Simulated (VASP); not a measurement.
Write the native input for VASP 6.6.1 that does the following.

```
Task                   : single point
Functional             : LDA
Potentials or basis    : VASP PAW PBE potentials, release 64 (Yb)
Cutoff                 : 520 eV
k mesh                 : 8 × 8 × 4
Occupations            : fermi-dirac, width 0.05 eV
Spin                   : collinear spin, ferromagnetic start
Starting moments       : [1.0, 1.0] μB
Dipole correction      : no
Further INCAR settings : ALGO = Normal; EDIFF = 1e-06; NBANDS = 35
```

The structure of Yb lies in POSCAR:

```
Yb
1.0
    3.8274624909      0.0000000000      0.0000000000
   -1.9137312454      3.3146797491      0.0000000000
    0.0000000000      0.0000000000      6.2995934742
Yb
2
Direct
    0.6666666667      0.3333333333      0.7500000000
    0.3333333333      0.6666666667      0.2500000000
```

This isn't the form of Yb at room conditions, which is fcc.

These files were run (other wordings do the same):

INCAR

```
SYSTEM = Yb
PREC     = Accurate       ! precision mode
ENCUT    = 520            ! plane-wave cutoff, eV
EDIFF    = 1E-6           ! SCF threshold, eV
ISMEAR   = -1             ! smearing method
SIGMA    = 0.05           ! smearing width, eV
LREAL    = .False.        ! projectors in reciprocal space
LASPH    = .True.         ! aspherical terms in the spheres
NELM     = 150            ! most SCF steps
ALGO     = Normal         ! electronic algorithm
ISIF     = 2              ! what is computed and relaxed
LWAVE    = .False.        ! write WAVECAR
LCHARG   = .True.         ! write CHGCAR
ISPIN    = 2              ! spin polarisation
MAGMOM   = 1 1            ! initial moments
LORBIT   = 11             ! projections on sites
LMAXMIX  = 6              ! l up to which the mixer works
GGA      = CA             ! functional
LELF     = .True.         ! ELF
LVHAR    = .True.       
NBANDS   = 35             ! bands
```

KPOINTS

```
regular mesh
0
Gamma
  8 8 4
  0 0 0
```

Potentials or basis: VASP PAW PBE potentials, release 64 (Yb).

Launch:

```console
$ cat potpaw_PBE.64/Yb/POTCAR > POTCAR
$ mpirun -np 1 vasp_std > vasp.out
```

Results of the run:

| Quantity | Value |
| --- | --- |
| Pressure | -2.6 GPa |
| Band gap on the k mesh | zero (filled and empty bands overlap) |
| Net moment | 0.00 μB per cell |
| Valence electrons inside the program's atomic spheres | Yb 22.03 |

Caveat: the PAW data sets were made with another functional, which shifts forces and pressure a little; spin-orbit coupling is left out, which moves the levels of the heavy elements.

Run time: 5.9 min on 1 thread of AMD EPYC 9R45 96-Core Processor (Zen 5), on a shared host, peak memory 0.24 GiB.
